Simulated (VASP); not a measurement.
# W4C3 in VASP: single point with PBE

Aim: the single point of W4C3 with PBE.

Program: VASP 6.6.1. These are calculated values, not measurements. Logs are shortened: lines on timing, memory, paths and dates and some standing lists are left out, and cuts for length are marked.

### 1 The cell of the first run

The cell holds a slab with vacuum, 7 atoms: a = 2.920 Å, b = 2.920 Å, c = 30.148 Å, α = 90.00°, β = 90.00°, γ = 120.00°.

### 2 Single point, PBE

File INCAR:

```
SYSTEM = W4C3
  PREC = Accurate
  ENCUT = 520
  EDIFF = 1E-6
  ISMEAR = 1
  SIGMA = 0.1
  LREAL = .FALSE.
  LASPH = .TRUE.
  NELM = 120
  ALGO = Normal
  ISIF = 2
  LWAVE = .FALSE.
  LCHARG = .FALSE.
  LDIPOL = .TRUE.
  IDIPOL = 3
  DIPOL = 0.5 0.5 0.339
  GGA = PE
  NBANDS = 43
  GGA_COMPAT = .FALSE.
  NELMDL = -8
```

File KPOINTS:

```
regular mesh
0
G
  15 15 1
  0 0 0
```

File POSCAR:

```
W4C3
1.0
    1.4602435473      2.5292160153      0.0000000000
   -2.9204870946      0.0000000000      0.0000000000
    0.0000000000      0.0000000000     30.1478019252
W C
4 3
Direct
    0.0000000000      0.0000000000      0.1990194846
    0.0000000000      0.0000000000      0.2919196643
    0.0000000000      0.0000000000      0.3864611327
    0.0000000000      0.0000000000      0.4797144328
    0.6666666667      0.3333333333      0.2440902822
    0.6666666667      0.3333333333      0.3392287590
    0.6666666667      0.3333333333      0.4342821284
```

Potentials or basis: VASP PAW PBE potentials, release 64 (W_sv, C).

Run with:

```
> cat potpaw_PBE.64/W_sv/POTCAR potpaw_PBE.64/C/POTCAR > POTCAR
> mpirun -np 1 vasp_std > vasp.out
```

OUTCAR:

```text
SYSTEM = W4C3
   PREC = Accurate
   ENCUT = 520
   EDIFF = 1E-6
   ISMEAR = 1
   LREAL = .FALSE.
   LASPH = .TRUE.
   NELM = 120
   ISIF = 2
   GGA = PE
   NELMDL = -8

 ion  position               nearest neighbor table
   1  0.000  0.000  0.199-   5 2.17   5 2.17   5 2.17   2 2.80
   2  0.000  0.000  0.292-   6 2.21   6 2.21   6 2.21   5 2.22   5 2.22   5 2.22   1 2.80   3 2.85

   3  0.000  0.000  0.386-   6 2.21   6 2.21   6 2.21   7 2.22   7 2.22   7 2.22   4 2.81   2 2.85

   4  0.000  0.000  0.480-   7 2.17   7 2.17   7 2.17   3 2.81
   5  0.667  0.333  0.244-   1 2.17   1 2.17   1 2.17   2 2.22   2 2.22   2 2.22
   6  0.667  0.333  0.339-   3 2.21   3 2.21   3 2.21   2 2.21   2 2.21   2 2.21
   7  0.667  0.333  0.434-   4 2.17   4 2.17   4 2.17   3 2.22   3 2.22   3 2.22

  LATTYP: Found a hexagonal cell.
 ALAT       =     2.9204870946
 C/A-ratio  =    10.3228677098

  Lattice vectors:

 A1 = (   1.4602435473,   2.5292160153,   0.0000000000)
 A2 = (  -2.9204870946,   0.0000000000,   0.0000000000)
 A3 = (   0.0000000000,   0.0000000000,  30.1478019252)

Analysis of symmetry for initial positions (statically):
=====================================================================
 Subroutine PRICEL returns:
 Original cell was already a primitive cell.

 Routine SETGRP: Setting up the symmetry group for a
 hexagonal supercell.

 Subroutine GETGRP returns: Found  6 space group operations
 (whereof  6 operations were pure point group operations)
 out of a pool of 24 trial point group operations.

The static configuration has the point symmetry C_3v.

Analysis of symmetry for dynamics (positions and initial velocities):
=====================================================================
 Subroutine PRICEL returns:
 Original cell was already a primitive cell.

 Routine SETGRP: Setting up the symmetry group for a
 hexagonal supercell.

 Subroutine GETGRP returns: Found  6 space group operations
 (whereof  6 operations were pure point group operations)
 out of a pool of 24 trial point group operations.

The dynamic configuration has the point symmetry C_3v.

 Subroutine INISYM returns: Found  6 space group operations
 (whereof  6 operations are pure point group operations),
 and found     1 'primitive' translations

----------------------------------------------------------------------------------------

                                     Primitive cell

  volume of cell :     222.6880

[... 111 lines left out ...]
   EMIN   =  10.00;   EMAX   =-10.00  energy-range for DOS
   EFERMI =   0.00;   METHOD = LEGACY
   ISMEAR =     1;   SIGMA  =   0.10  broadening in eV -4-tet -1-fermi 0-gaus
   EFERMI_NEDOS =   21; number of points for ismear=-14 and -15
   IALGO  =     38    algorithm
   IMIX   =      4    mixing-type and parameters
     AMIX     =   0.40;   BMIX     =  1.00
     AMIX_MAG =   1.60;   BMIX_MAG =  1.00
  volume/ion in A,a.u.               =      31.81       214.68
  Fermi-wavevector in a.u.,A,eV,Ry     =   1.102416  2.083264 16.535447  1.215321
  Thomas-Fermi vector in A             =   2.238859
   LORBIT       =      0    0 simple, 1 ext, 2 COOP (PROOUT), +10 PAW based schemes
   GGA     = PE    functional components
   LHFCALC =     F    Hartree Fock is set to
   AEXX    =    0.0000 exact exchange contribution
   IVDW    =     0    specifies the selected vdW correction
   LEPSILON=     F    determine dielectric tensor
   LRPA    =     F    only Hartree local field effects (RPA)
 non-spin polarized calculation
 Methfessel and Paxton  Order N= 1 SIGMA  =   0.10
  energy-cutoff  :      520.00
  volume of cell :      222.69
 maximum number of plane-waves:      6113
 NGX is ok and might be reduce to    24
   NGX = 11   NGY = 11   NGZ =113

 dipolmoment           0.000000      0.000000      0.000078 electrons x Angstroem

 number of electron      68.0000002 magnetization

 dipolmoment           0.000000      0.000000     -0.000113 electrons x Angstroem

 Free energy of the ion-electron system (eV)
  ---------------------------------------------------
  ext. energy  EPLUGINS =         0.00000000
  ---------------------------------------------------
  free energy    TOTEN  =       -77.22761436 eV

  energy without entropy =      -77.22795112  energy(sigma->0) =      -77.22772662

 E-fermi :   0.8419     XC(G=0):  -5.6048

 val. band max:        0.8052877591   @ k =   0.4000   0.0667   0.0000
 cond. band min:       0.8548278022   @ k =   0.0667   0.0667   0.0000
 fundamental gap:      0.0495400430
 Fermi energy:         0.8419037828

 k-point     1 :       0.0000    0.0000    0.0000
  band No.  band energies     occupation
      1     -73.5669      2.00000
      2     -73.5478      2.00000
      3     -73.2946      2.00000
      4     -73.2810      2.00000
      5     -38.2017      2.00000
      6     -37.9545      2.00000
[... 1093 lines left out ...]
     42       5.0365      0.00000
     43       6.2009      0.00000

 [... further k-points ...]

------------------------ aborting loop because EDIFF is reached ----------------------------------------

 vacuum level on the upper side and lower side of the slab       (xc-potential included)        -0.003        -0.000

  FORCE on cell =-STRESS in cart. coord.  units (eV):
  Direction    XX          YY          ZZ          XY          YZ          ZX
  --------------------------------------------------------------------------------------
  -------------------------------------------------------------------------------------
  Total       -4.8457028     -4.8457028      0.0029289      0.0000000      0.0000000      0.0000000
  in kB      -34.8634599    -34.8634599      0.0210730      0.0000000      0.0000000      0.0000000
  external PRESSURE =     -23.2352823 kB  Pullay stress =       0.0000000 kB

 VOLUME and BASIS-vectors are now :
 -----------------------------------------------------------------------------
  energy-cutoff  :      520.00
  volume of cell :      222.69
      direct lattice vectors                 reciprocal lattice vectors
     1.460243547  2.529216015  0.000000000     0.000000000  0.395379435  0.000000000
    -2.920487095  0.000000000  0.000000000    -0.342408635  0.197689718  0.000000000
     0.000000000  0.000000000 30.147801925     0.000000000  0.000000000  0.033169914

 POSITION                                       TOTAL-FORCE (eV/Angst)
 -----------------------------------------------------------------------------------
      0.00000      0.00000      6.00000        -0.000000      0.000000     -0.044685
      0.00000      0.00000      8.80074         0.000000      0.000000     -0.020360
      0.00000      0.00000     11.65095         0.000000      0.000000      0.143274
      0.00000      0.00000     14.46234        -0.000000      0.000000     -0.177090
      0.00000      1.68614      7.35879         0.000000     -0.000000     -0.006507
      0.00000      1.68614     10.22700        -0.000000     -0.000000     -0.021338
      0.00000      1.68614     13.09265        -0.000000     -0.000000      0.126706
 -----------------------------------------------------------------------------------
    total drift:                               -0.000000     -0.000000     -0.000040

  FREE ENERGIE OF THE ION-ELECTRON SYSTEM (eV)
  ---------------------------------------------------
  free  energy   TOTEN  =       -77.2276143631 eV

  energy  without entropy=      -77.2279511201  energy(sigma->0) =      -77.22772662

 vacuum level on the upper side and lower side of the slab         5.810         5.813
```

Wall time 11 min (1 thread of Intel Xeon 8481C, shared host); peak memory 0.48 GiB.

What came out:

```
Free energy            : -77.2276 eV
Largest force          : 0.177 eV/Å
Band gap on the k mesh : zero (bands 34 and 35 overlap by 0.64 eV)
```

Forces in eV/Å, atoms in the order of the input:
```
W    0.000  0.000 -0.045
W    0.000  0.000 -0.020
W    0.000  0.000  0.143
W    0.000  0.000 -0.177
C    0.000  0.000 -0.007
C    0.000  0.000 -0.021
C    0.000  0.000  0.127
```

Caveat: spin-orbit coupling is left out, which moves the levels of the heavy elements.

The gap in the log of VASP goes by the Fermi energy; the results here count the filled bands.